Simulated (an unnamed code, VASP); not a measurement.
# MgI2 in VASP and in the unnamed code

The input POSCAR:

```
MgI2
1.0
    4.0532827332      0.0000000000      0.0000000000
   -2.0266413666      3.6002521186      0.0000000000
    0.0000000000      0.0000000000      6.8733252339
Mg I
1 2
Direct
    0.0000000000      0.0000000000      0.0000000000
    0.3330935451      0.6661870903      0.2448366846
    0.6669064549      0.3338129097      0.7551633154
```

The input INCAR.step1:

```
PREC     = Accurate       # precision mode
ENCUT    = 520            # plane-wave cutoff, eV
ISMEAR   = 0              # smearing method
SIGMA    = 0.01           # smearing width, eV
LREAL    = False          # projectors in reciprocal space
LASPH    = True           # aspherical terms in the spheres
NELM     = 100            # most SCF steps
NBANDS   = 15             # bands
GGA      = PE             # functional
ALGO     = Normal         # electronic algorithm
EDIFF    = 1E-4           # SCF threshold, eV
LWAVE    = True           # write WAVECAR
LCHARG   = False          # write CHGCAR
```

INCAR.step2

```
PREC     = Accurate       # precision mode
ENCUT    = 520            # plane-wave cutoff, eV
EDIFF    = 1E-6           # SCF threshold, eV
ISMEAR   = 0              # smearing method
SIGMA    = 0.01           # smearing width, eV
LREAL    = False          # projectors in reciprocal space
LASPH    = True           # aspherical terms in the spheres
NELM     = 100            # most SCF steps
ALGO     = Normal         # electronic algorithm
ISIF     = 2              # what is computed and relaxed
LWAVE    = False          # write WAVECAR
LCHARG   = False          # write CHGCAR
METAGGA  = R2SCAN         # meta-GGA
LMIXTAU  = True         
NBANDS   = 15             # bands
ISTART   = 1
```

Contents of KPOINTS:

```
regular mesh
0
Gamma
  12 12 4
```

Input for the unnamed code:

```yaml
crystal:
  lattice:
    - [4.0532827332, 0.0, 0.0]
    - [-2.0266413666, 3.6002521186, 0.0]
    - [0.0, 0.0, 6.8733252339]
  atoms:
    - { symbol: Mg, position: [0.0, 0.0, 0.0] }
    - { symbol: I, position: [0.3330935451, 0.6661870903, 0.2448366846] }
    - { symbol: I, position: [0.6669064549, 0.3338129097, 0.7551633154] }
kpoints:
  mp_grid: { grid: [12, 12, 4] }
  band_path:
    path:
      - [0.0, 0.0, 0.0]
      - [0.5, 0.0, 0.0]
      - [0.3333333333, 0.3333333333, 0.0]
      - [0.0, 0.0, 0.5]
      - [0.5, 0.0, 0.5]
      - [0.3333333333, 0.3333333333, 0.5]
      - [-0.46875, 0.0, 0.322917]
    npoints: 1
hamiltonian:
  xc: r2scan
scf:
  occupations: { method: fixed }
  n_extra_bands: 4
output:
  forces: true
  stress: true
  eigenvalues: true
```

Change from the starting cell: uniaxial_x strain -2.5%.

Alike in both runs: task single point; functional r2SCAN; k mesh 12 × 12 × 4; no spin polarisation.

```csv
,VASP,unnamed code
version,VASP 6.6.1,unnamed code
potentials or method,"VASP PAW PBE potentials, release 64 (Mg, I)","plane waves, PAW"
plane-wave cutoff (eV),520,500
occupations,"gaussian, width 0.01 eV",fixed
valence electrons in the cell,16,44
```

|  | VASP | unnamed code | unnamed code less VASP |
| --- | --- | --- | --- |
| gap on the k mesh at the Fermi level (eV) | 4.05 | 4.08 | +0.029 |
| pressure (GPa) | 1.2 | 1.3 | +0.12 |
| traceless stress, the component that is largest in VASP (GPa) | 0.73 | 0.73 | +0.004 |
| rms of the force components (eV/Å) | 0.021 | 0.013 | -0.0084 |

VASP's potentials were made for PBE, not for r2SCAN. Atom by atom the forces differ by 0.008 eV/Å (rms over components). VASP's potentials hold 16 valence electrons a cell and the unnamed code's 44, so a difference there can come from the potentials and not from the codes.

Spin-orbit coupling is off throughout.

Run times:

|  | VASP | unnamed code |
| --- | --- | --- |
| wall time | not given | 26 s |
| run on | 1 core | 4 threads |
| processor | Intel Xeon 8259CL | Intel Xeon at 2.5 GHz (Skylake/Cascade Lake) |
| launch command | `mpirun -np 1 vasp_std > vasp.out` | `dft run input.yaml --threads 4 --pin off --max-ram 4608MiB --backend cpu --events-out ev --progress --plain --runs-dir out` |

Each time is that of a single run on a host shared with other jobs, which can slow it. A time includes anything else that the run computed. The unnamed code was a development build. These times show the scale of the cost.
